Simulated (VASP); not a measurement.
# Dy3TaF2 (P6/mmm) in VASP: single point with PBE

Aim: the single point of Dy3TaF2 with PBE.

Everything below comes from runs of VASP 6.6.1. Logs are shortened: lines on timing, memory, paths and dates and some standing lists are left out, and cuts for length are marked.

### Step 1. The cell of the first run

It takes space group P6/mmm (No. 191, hexagonal). Conventional cell: a = 6.641 Å, b = 6.641 Å, c = 6.499 Å, α = 90.00°, β = 90.00°, γ = 120.00°. Within 4.4 Å of Dy (site symmetry mmm) lie 4 Dy at 3.32 Å and 2 Ta at 3.32 Å and 4 F at 3.82 Å. Ta (site symmetry 6/mmm) has 2 F at 1.90 Å within 2.5 Å. F (site symmetry 6mm) has 1 Ta at 1.90 Å within 2.5 Å.

The cell was generated, and may not be a known phase.

### Step 2. Single point, PBE

INCAR reads:

```
ALGO     = All            # electronic algorithm
EDIFF    = 1E-6           # SCF threshold, eV
ENCUT    = 800            # plane-wave cutoff, eV
GGA      = PE             # functional
GGA_COMPAT= False        
ISEARCH  = 1            
ISIF     = 2              # what is computed and relaxed
ISMEAR   = 0              # smearing method
KPAR     = 4            
LASPH    = True           # aspherical terms in the spheres
LCHARG   = False          # write CHGCAR
LMAXMIX  = 6              # l up to which the mixer works
LREAL    = False          # projectors in reciprocal space
LWAVE    = False          # write WAVECAR
NBANDS   = 52             # bands
NELM     = 300            # most SCF steps
PREC     = Accurate       # precision mode
SIGMA    = 0.1            # smearing width, eV
```

KPOINTS reads:

```
k-points
0
Gamma
  6 6 4
```

POSCAR reads:

```
Dy3TaF2
1.0
    6.6413270923      0.0000000037      0.0000000000
   -3.3206635493      5.7515579749      0.0000000000
    0.0000000000      0.0000000000      6.4988743688
Dy Ta F
3 1 2
Direct
    0.5000000000      0.0000000000      0.0000000000
    0.0000000000      0.5000000000      0.0000000000
    0.5000000000      0.5000000000      0.0000000000
    0.0000000000      0.0000000000      0.0000000000
    0.0000000000      0.0000000000      0.2916612525
    0.0000000000      0.0000000000      0.7083387475
```

Potentials or basis: VASP PAW PBE potentials, release 64 (Dy, Ta_pv, F).

Launch:

```bash
> cat potpaw_PBE.64/Dy/POTCAR potpaw_PBE.64/Ta_pv/POTCAR potpaw_PBE.64/F/POTCAR > POTCAR
> mpirun -np 4 vasp_std > vasp.out
```

OUTCAR:

```text
EDIFF = 1E-6
   ENCUT = 800
   GGA = PE
   ISIF = 2
   ISMEAR = 0
   LASPH = True
   LREAL = False
   NELM = 300
   PREC = Accurate

 ion  position               nearest neighbor table
   1  0.500  0.000  0.000-   3 3.32   3 3.32   4 3.32   4 3.32   2 3.32   2 3.32
   2  0.000  0.500  0.000-   4 3.32   4 3.32   3 3.32   3 3.32   1 3.32   1 3.32
   3  0.500  0.500  0.000-   1 3.32   1 3.32   2 3.32   2 3.32   4 3.32   4 3.32
   4  0.000  0.000  0.000-   5 1.90   6 1.90   2 3.32   2 3.32   1 3.32   1 3.32   3 3.32   3 3.32

   5  0.000  0.000  0.292-   4 1.90
   6  0.000  0.000  0.708-   4 1.90

  LATTYP: Found a hexagonal cell.
 ALAT       =     6.6413270923
 C/A-ratio  =     0.9785505635

  Lattice vectors:

 A1 = (   6.6413270923,   0.0000000037,   0.0000000000)
 A2 = (  -3.3206635493,   5.7515579749,   0.0000000000)
 A3 = (   0.0000000000,   0.0000000000,   6.4988743688)

Analysis of symmetry for initial positions (statically):
=====================================================================
 Subroutine PRICEL returns:
 Original cell was already a primitive cell.

 Routine SETGRP: Setting up the symmetry group for a
 hexagonal supercell.

 Subroutine GETGRP returns: Found 24 space group operations
 (whereof 24 operations were pure point group operations)
 out of a pool of 24 trial point group operations.

The static configuration has the point symmetry D_6h.

Analysis of symmetry for dynamics (positions and initial velocities):
=====================================================================
 Subroutine PRICEL returns:
 Original cell was already a primitive cell.

 Routine SETGRP: Setting up the symmetry group for a
 hexagonal supercell.

 Subroutine GETGRP returns: Found 24 space group operations
 (whereof 24 operations were pure point group operations)
 out of a pool of 24 trial point group operations.

The dynamic configuration has the point symmetry D_6h.

 Subroutine INISYM returns: Found 24 space group operations
 (whereof 24 operations are pure point group operations),
 and found     1 'primitive' translations

----------------------------------------------------------------------------------------

                                     Primitive cell

  volume of cell :     248.2439

[... 91 lines left out ...]
   NELM   =    300;   NELMIN=  2; NELMDL= -5     # of ELM steps
   EDIFF  = 0.1E-05   stopping-criterion for ELM
   LREAL  =      F    real-space projection
   EDIFFG = 0.1E-04   stopping-criterion for IOM
   NSW    =      0    number of steps for IOM
   IBRION =     -1    ionic relax: 0-MD 1-quasi-New 2-CG
   NFREE  =      0    steps in history (QN), initial steepest desc. (CG)
   ISIF   =      2    stress and relaxation
   ISYM   =      2    0-nonsym 1-usesym 2-fastsym
   POTIM  = 0.5000    time-step for ionic-motion
   TEBEG  =    0.0;   TEEND  =   0.0 temperature during run
   PSTRESS=    0.0 pullay stress
   NELECT =      85.0000    total number of electrons
   NUPDOWN=      -1.0000    fix difference up-down
   EMIN   =  10.00;   EMAX   =-10.00  energy-range for DOS
   EFERMI =   0.00;   METHOD = LEGACY
   ISMEAR =     0;   SIGMA  =   0.10  broadening in eV -4-tet -1-fermi 0-gaus
   EFERMI_NEDOS =   21; number of points for ismear=-14 and -15
   IALGO  =     58    algorithm
   IMIX   =      4    mixing-type and parameters
     AMIX     =   0.40;   BMIX     =  1.00
     AMIX_MAG =   1.60;   BMIX_MAG =  1.00
  volume/ion in A,a.u.               =      41.37       279.21
  Fermi-wavevector in a.u.,A,eV,Ry     =   1.145306  2.164315 17.847122  1.311726
  Thomas-Fermi vector in A             =   2.281995
   LORBIT       =      0    0 simple, 1 ext, 2 COOP (PROOUT), +10 PAW based schemes
   GGA     = PE    functional components
   LHFCALC =     F    Hartree Fock is set to
   AEXX    =    0.0000 exact exchange contribution
   IVDW    =     0    specifies the selected vdW correction
   LEPSILON=     F    determine dielectric tensor
   LRPA    =     F    only Hartree local field effects (RPA)
 non-spin polarized calculation
 Gauss-broadening in eV      SIGMA  =   0.10
  energy-cutoff  :      800.00
  volume of cell :      248.24
 maximum number of plane-waves:     12845
 NGX is ok and might be reduce to    64

 number of electron      84.9999986 magnetization

 Free energy of the ion-electron system (eV)
  ---------------------------------------------------
  ext. energy  EPLUGINS =         0.00000000
  ---------------------------------------------------
  free energy    TOTEN  =       -31.22987841 eV

  energy without entropy =      -30.67079835  energy(sigma->0) =      -30.95033838

 E-fermi :   0.6650     XC(G=0):  -6.9492

 val. band max:        0.6637112099   @ k =   0.1667  -0.0000   0.0000
 cond. band min:       0.6639737675   @ k =   0.1667  -0.0000   0.2500
 fundamental gap:      0.0002625576
 Fermi energy:         0.6649934931

 k-point     1 :       0.0000    0.0000    0.0000
  band No.  band energies     occupation
      1     -44.6748      2.00000
      2     -44.6007      2.00000
      3     -44.6007      2.00000
      4     -35.5722      2.00000
      5     -34.4797      2.00000
      6     -34.4797      2.00000
[... 1144 lines left out ...]
     51       1.1013      0.00000
     52       1.4184      0.00000

------------------------ aborting loop because EDIFF is reached ----------------------------------------

  FORCE on cell =-STRESS in cart. coord.  units (eV):
  Direction    XX          YY          ZZ          XY          YZ          ZX
  --------------------------------------------------------------------------------------
  -------------------------------------------------------------------------------------
  Total        0.0950459      0.0950459      2.2565025      0.0000000      0.0000000      0.0000000
  in kB        0.6134308      0.6134308     14.5635716      0.0000000      0.0000000      0.0000000
  external PRESSURE =       5.2634777 kB  Pullay stress =       0.0000000 kB

 VOLUME and BASIS-vectors are now :
 -----------------------------------------------------------------------------
  energy-cutoff  :      800.00
  volume of cell :      248.24
      direct lattice vectors                 reciprocal lattice vectors
     6.641327092  0.000000004  0.000000000     0.150572316  0.086932967  0.000000000
    -3.320663549  5.751557975  0.000000000    -0.000000000  0.173865934  0.000000000
     0.000000000  0.000000000  6.498874369     0.000000000  0.000000000  0.153872801

 POSITION                                       TOTAL-FORCE (eV/Angst)
 -----------------------------------------------------------------------------------
      3.32066      0.00000      0.00000         0.000000      0.000000      0.000000
     -1.66033      2.87578      0.00000         0.000000      0.000000      0.000000
      1.66033      2.87578      0.00000         0.000000      0.000000      0.000000
      0.00000      0.00000      0.00000         0.000000      0.000000      0.000000
      0.00000      0.00000      1.89547         0.000000      0.000000      0.368852
      0.00000      0.00000      4.60340        -0.000000     -0.000000     -0.368852
 -----------------------------------------------------------------------------------
    total drift:                               -0.000000      0.000000      0.000000

  FREE ENERGIE OF THE ION-ELECTRON SYSTEM (eV)
  ---------------------------------------------------
  free  energy   TOTEN  =       -31.2298784077 eV

  energy  without entropy=      -30.6707965728  energy(sigma->0) =      -30.95033749
```

stdout:

```text
POSCAR found type information on POSCAR DyTaF
 POSCAR found :  3 types and       6 ions
 scaLAPACK will be used
 LDA part: xc-table for (Slater+PW92), standard interpolation
 POSCAR, INCAR and KPOINTS ok, starting setup
 FFT: planning ... GRIDC
[... 96 lines left out ...]
 gam= 0.544 trial= 0.244  step=  0.3681 mean=  0.2440
 gam= 1.569 g(H,U,f)=  0.174E-01 0.215E-01 0.153E-01 ort(H,U,f) = 0.127E-01-0.732E-02-0.526E-02
 gam= 1.569 trial= 0.256  step=  0.2654 mean=  0.2564
 gam= 0.529 g(H,U,f)=  0.167E-01 0.824E-02 0.366E-02 ort(H,U,f) = 0.967E-02-0.536E-02-0.341E-02
 gam= 0.529 trial= 0.257  step=  0.2553 mean=  0.2573
 gam= 1.916 g(H,U,f)=  0.257E-01 0.256E-01 0.354E-02 ort(H,U,f) = 0.758E-02-0.603E-02-0.149E-02
 gam= 1.916 trial= 0.257  step=  0.1736 mean=  0.2571
 gam= 0.000 g(H,U,f)=  0.132E-01 0.177E-01 0.459E-02 ort(H,U,f) = 0.125E-01-0
```

It took 34 min on 4 MPI ranks of Intel Xeon Platinum 8259CL at 2.50GHz (Skylake/Cascade Lake), shared host; peak memory 1.3 GiB.

What came out:

* Free energy: -31.2299 eV
* Pressure: 0.5 GPa
* Largest force: 0.369 eV/Å
* Band gap on the k mesh: zero (an odd number of electrons rules out a gap without spin polarisation)

Forces on the atoms (eV/Å):
```
Dy   0.000  0.000  0.000
Dy   0.000  0.000  0.000
Dy   0.000  0.000  0.000
Ta   0.000  0.000  0.000
F    0.000  0.000  0.369
F    0.000  0.000 -0.369
```

Stress tensor (GPa, compression positive):
```
0.06 0.00 0.00
0.00 0.06 0.00
0.00 0.00 1.46
```

Caveat: spin-orbit coupling is left out, which moves the levels of the heavy elements; the run has no spin polarisation; semilocal functionals describe open f shells poorly, which spoils levels, moments and volumes.
